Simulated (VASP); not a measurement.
Crystal: Au.

```xyz
1
Lattice="0.0000 2.0391 2.0391 2.0391 0.0000 2.0391 2.0391 2.0391 0.0000" Properties=species:S:1:pos:R:3 pbc="T T T"
Au    0.0000    0.0000    0.0000
```

- Program: VASP 6.6.1
- Task: relaxation of cell and atoms
- Functional: LDA
- Potentials or basis: VASP PAW LDA potentials, release 64 (Au)
- Cutoff: 500 eV
- k mesh: 13 × 13 × 13
- Occupations: fermi-dirac, width 0.1 eV
- Spin: no spin polarisation

At the start: pressure -3.9 GPa; volume 16.96 Å³/atom.

Where does the relaxation end?

Over 3 steps the energy falls by 4.4 meV/atom and the volume is 16.60 Å³/atom (-2.1 %); space group Fm-3m (No. 225, to 0.1 Å) before and after.

Step by step:
| step | energy change (eV) | largest force (eV/Å) | pressure (GPa) | volume (Å³) |
| --- | --- | --- | --- | --- |
| 1 | 0.0000 | 0.0000 | -3.87 | 16.96 |
| 2 | 0.0113 | 0.0000 | 8.38 | 15.97 |
| 3 | -0.0044 | 0.0000 | -0.05 | 16.60 |

Final structure:
```xyz
1
Lattice="0.0000 2.0249 2.0249 2.0249 0.0000 2.0249 2.0249 2.0249 0.0000" Properties=species:S:1:pos:R:3 pbc="T T T"
Au    0.0000    0.0000    0.0000
```

Time and hardware: the LDA cell relaxation behind this needed 17 s of wall time on one MPI rank of Intel Xeon 8481C. Command: `mpirun -np 1 vasp_std > vasp.out`. The host was shared with other jobs.
